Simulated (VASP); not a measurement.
# Si3N4 (Fd-3m) in VASP: single point with PBEsol

Aim: the single point of Si3N4 with PBEsol.

Everything below comes from runs of VASP 6.6.1. Logs are shortened: lines on timing, memory, paths and dates and some standing lists are left out, and cuts for length are marked.

## 1. The cell of the first run

Symmetry: Fd-3m, No. 227, cubic system. The conventional cell has a = 7.744 Å, b = 7.744 Å, c = 7.744 Å, α = 90.00°, β = 90.00°, γ = 90.00°. Si (site symmetry -3m) has 6 N at 1.88 Å within 2.5 Å. Within 2.4 Å of Si (site symmetry -43m) lie 4 N at 1.78 Å. Within 2.4 Å of N (site symmetry 3m) lie 4 Si at 1.78 to 1.88 Å.

## 2. Single point, PBEsol

INCAR

```
SYSTEM = Si3N4
ALGO     = Normal         ! electronic algorithm
EDIFF    = 1E-6           ! SCF threshold, eV
ENCUT    = 600            ! plane-wave cutoff, eV
GGA      = PS             ! functional
GGA_COMPAT= .False.      
ISIF     = 2              ! what is computed and relaxed
ISMEAR   = 0              ! smearing method
LASPH    = .True.         ! aspherical terms in the spheres
LCHARG   = .True.         ! write CHGCAR
LELF     = .True.         ! ELF
LREAL    = .False.        ! projectors in reciprocal space
LVHAR    = .True.       
LWAVE    = .False.        ! write WAVECAR
NBANDS   = 45             ! bands
NELECT   = 63.0         
NELM     = 120            ! most SCF steps
PREC     = Accurate       ! precision mode
SIGMA    = 0.02           ! smearing width, eV
```

KPOINTS

```
k-points
0
Gamma
  6 6 6
  0 0 0
```

POSCAR

```
Si3N4
1.0
    0.0000000000      3.8719875248      3.8719875248
    3.8719875248      0.0000000000      3.8719875248
    3.8719875248      3.8719875248      0.0000000000
Si N
6 8
Direct
    0.1250000000      0.1250000000      0.6250000000
    0.1250000000      0.6250000000      0.1250000000
    0.6250000000      0.1250000000      0.1250000000
    0.1250000000      0.1250000000      0.1250000000
    0.7500000000      0.7500000000      0.7500000000
    0.5000000000      0.5000000000      0.5000000000
    0.3675495650      0.3675495650      0.3675495650
    0.3526486951      0.8824504350      0.8824504350
    0.8824504350      0.8824504350      0.3526486951
    0.8824504350      0.3526486951      0.8824504350
    0.3675495650      0.3675495650      0.8973513049
    0.3675495650      0.8973513049      0.3675495650
    0.8824504350      0.8824504350      0.8824504350
    0.8973513049      0.3675495650      0.3675495650
```

Potentials or basis: VASP PAW PBE potentials, release 64 (Si, N).

Command:

```bash
$ cat potpaw_PBE.64/Si/POTCAR potpaw_PBE.64/N/POTCAR > POTCAR
$ mpirun -np 1 vasp_std > vasp.out
```

OUTCAR:

```text
SYSTEM = Si3N4
   EDIFF = 1E-6
   ENCUT = 600
   GGA = PS
   ISIF = 2
   ISMEAR = 0
   LASPH = .True.
   LREAL = .False.
   NELECT = 63.0
   NELM = 120
   PREC = Accurate

 ion  position               nearest neighbor table
   1  0.125  0.125  0.625-   7 1.88  13 1.88  10 1.88  12 1.88   8 1.88  14 1.88   4 2.74   2 2.74
                             3 2.74   4 2.74   2 2.74   3 2.74
   2  0.125  0.625  0.125-   7 1.88  13 1.88   9 1.88  11 1.88   8 1.88  14 1.88   4 2.74   1 2.74
                             1 2.74   3 2.74   4 2.74   3 2.74
   3  0.625  0.125  0.125-   7 1.88  13 1.88  10 1.88  11 1.88  12 1.88   9 1.88   4 2.74   1 2.74
                             2 2.74   1 2.74   2 2.74   4 2.74
   4  0.125  0.125  0.125-   8 1.88  10 1.88  12 1.88  14 1.88   9 1.88  11 1.88   1 2.74   2 2.74
                             3 2.74   1 2.74   2 2.74   3 2.74
   5  0.750  0.750  0.750-   8 1.78   9 1.78  10 1.78  13 1.78
   6  0.500  0.500  0.500-  11 1.78  12 1.78  14 1.78   7 1.78
   7  0.368  0.368  0.368-   6 1.78   2 1.88   3 1.88   1 1.88
   8  0.353  0.882  0.882-   5 1.78   4 1.88   1 1.88   2 1.88
   9  0.882  0.882  0.353-   5 1.78   4 1.88   2 1.88   3 1.88
  10  0.882  0.353  0.882-   5 1.78   4 1.88   1 1.88   3 1.88
  11  0.368  0.368  0.897-   6 1.78   4 1.88   2 1.88   3 1.88
  12  0.368  0.897  0.368-   6 1.78   4 1.88   1 1.88   3 1.88
  13  0.882  0.882  0.882-   5 1.78   2 1.88   3 1.88   1 1.88
  14  0.897  0.368  0.368-   6 1.78   4 1.88   1 1.88   2 1.88

  LATTYP: Found a face centered cubic cell.
 ALAT       =     7.7439750496

  Lattice vectors:

 A1 = (   0.0000000000,   3.8719875248,   3.8719875248)
 A2 = (   3.8719875248,   0.0000000000,   3.8719875248)
 A3 = (   3.8719875248,   3.8719875248,   0.0000000000)

Analysis of symmetry for initial positions (statically):
=====================================================================
 Subroutine PRICEL returns:
 Original cell was already a primitive cell.

 Routine SETGRP: Setting up the symmetry group for a
 face centered cubic supercell.

 Subroutine GETGRP returns: Found 48 space group operations
 (whereof 24 operations were pure point group operations)
 out of a pool of 48 trial point group operations.

The static configuration has the point symmetry T_d .
 The point group associated with its full space group is O_h .

Analysis of symmetry for dynamics (positions and initial velocities):
=====================================================================
[... 141 lines left out ...]
   ISMEAR =     0;   SIGMA  =   0.02  broadening in eV -4-tet -1-fermi 0-gaus
   EFERMI_NEDOS =   21; number of points for ismear=-14 and -15
   IALGO  =     38    algorithm
   IMIX   =      4    mixing-type and parameters
     AMIX     =   0.40;   BMIX     =  1.00
     AMIX_MAG =   1.60;   BMIX_MAG =  1.00
  volume/ion in A,a.u.               =       8.29        55.96
  Fermi-wavevector in a.u.,A,eV,Ry     =   1.335297  2.523345 24.259418  1.783017
  Thomas-Fermi vector in A             =   2.464012
   LORBIT       =      0    0 simple, 1 ext, 2 COOP (PROOUT), +10 PAW based schemes
   GGA     = PS    functional components
   LHFCALC =     F    Hartree Fock is set to
   AEXX    =    0.0000 exact exchange contribution
   IVDW    =     0    specifies the selected vdW correction
   LEPSILON=     F    determine dielectric tensor
   LRPA    =     F    only Hartree local field effects (RPA)
 non-spin polarized calculation
 Gauss-broadening in eV      SIGMA  =   0.02
  energy-cutoff  :      600.00
  volume of cell :      116.10
 maximum number of plane-waves:      3892
 NGX is ok and might be reduce to    48

 number of electron      63.0000000 magnetization

 Free energy of the ion-electron system (eV)
  ---------------------------------------------------
  ext. energy  EPLUGINS =         0.00000000
  ---------------------------------------------------
  free energy    TOTEN  =      -128.36473881 eV

  energy without entropy =     -128.36336163  energy(sigma->0) =     -128.36405022

 E-fermi :   8.8708     XC(G=0): -12.4109

 val. band max:        8.8483680670   @ k =   0.1667   0.1667   0.0000
 cond. band min:       8.8759183646   @ k =   0.5000   0.1667   0.0000
 fundamental gap:      0.0275502976
 Fermi energy:         8.8708072446

 k-point     1 :       0.0000    0.0000    0.0000
  band No.  band energies     occupation
      1      -9.7267      2.00000
      2      -6.3927      2.00000
      3      -5.4515      2.00000
      4      -5.4515      2.00000
      5      -5.4515      2.00000
      6      -4.4619      2.00000
[... 725 lines left out ...]
     42      18.9719      0.00000
     43      19.0930      0.00000
 [bands above 43 left out]

------------------------ aborting loop because EDIFF is reached ----------------------------------------

  FORCE on cell =-STRESS in cart. coord.  units (eV):
  Direction    XX          YY          ZZ          XY          YZ          ZX
  --------------------------------------------------------------------------------------
  -------------------------------------------------------------------------------------
  Total      -12.8881406    -12.8881406    -12.8881406      0.0000000      0.0000000      0.0000000
  in kB     -177.8561975   -177.8561975   -177.8561975      0.0000000      0.0000000      0.0000000
  external PRESSURE =    -177.8561975 kB  Pullay stress =       0.0000000 kB

 VOLUME and BASIS-vectors are now :
 -----------------------------------------------------------------------------
  energy-cutoff  :      600.00
  volume of cell :      116.10
      direct lattice vectors                 reciprocal lattice vectors
     0.000000000  3.871987525  3.871987525    -0.129132647  0.129132647  0.129132647
     3.871987525  0.000000000  3.871987525     0.129132647 -0.129132647  0.129132647
     3.871987525  3.871987525  0.000000000     0.129132647  0.129132647 -0.129132647

 POSITION                                       TOTAL-FORCE (eV/Angst)
 -----------------------------------------------------------------------------------
      2.90399      2.90399      0.96800         0.000000      0.000000      0.000000
      2.90399      0.96800      2.90399         0.000000      0.000000      0.000000
      0.96800      2.90399      2.90399         0.000000      0.000000      0.000000
      0.96800      0.96800      0.96800         0.000000      0.000000      0.000000
      5.80798      5.80798      5.80798         0.000000      0.000000      0.000000
      3.87199      3.87199      3.87199         0.000000      0.000000      0.000000
      2.84629      2.84629      2.84629         0.044466      0.044466      0.044466
      6.83367      4.78229      4.78229        -0.044466      0.044466      0.044466
      4.78229      4.78229      6.83367         0.044466      0.044466     -0.044466
      4.78229      6.83367      4.78229         0.044466     -0.044466      0.044466
      4.89768      4.89768      2.84629        -0.044466     -0.044466      0.044466
      4.89768      2.84629      4.89768        -0.044466      0.044466     -0.044466
      6.83367      6.83367      6.83367        -0.044466     -0.044466     -0.044466
      2.84629      4.89768      4.89768         0.044466     -0.044466     -0.044466
 -----------------------------------------------------------------------------------
    total drift:                                0.000000     -0.000000      0.000000

  FREE ENERGIE OF THE ION-ELECTRON SYSTEM (eV)
  ---------------------------------------------------
  free  energy   TOTEN  =      -128.3647388110 eV

  energy  without entropy=     -128.3633616288  energy(sigma->0) =     -128.36405022
```

Wall time 3.8 min (1 thread of Intel Xeon (Emerald Rapids), shared host); peak memory 0.33 GiB.

What came out:

| Property | Result |
| --- | --- |
| Free energy | -128.3647 eV |
| Largest force | 0.077 eV/Å |

Forces in eV/Å, atoms in the order of the input:
```
Si   0.000  0.000  0.000
Si   0.000  0.000  0.000
Si   0.000  0.000  0.000
Si   0.000  0.000  0.000
Si   0.000  0.000  0.000
Si   0.000  0.000  0.000
N    0.044  0.044  0.044
N   -0.044  0.044  0.044
N    0.044  0.044 -0.044
N    0.044 -0.044  0.044
N   -0.044 -0.044  0.044
N   -0.044  0.044 -0.044
N   -0.044 -0.044 -0.044
N    0.044 -0.044 -0.044
```

Caveat: the cell carries a net charge on a neutralising background, which shifts energy and pressure; the cell is charged against a uniform background, so pressure and absolute levels hang on convention; the PAW data sets were made with another functional, which shifts forces and pressure a little; an odd number of electrons without spin polarisation forces a metal; a magnetic or distorted state may lie lower.
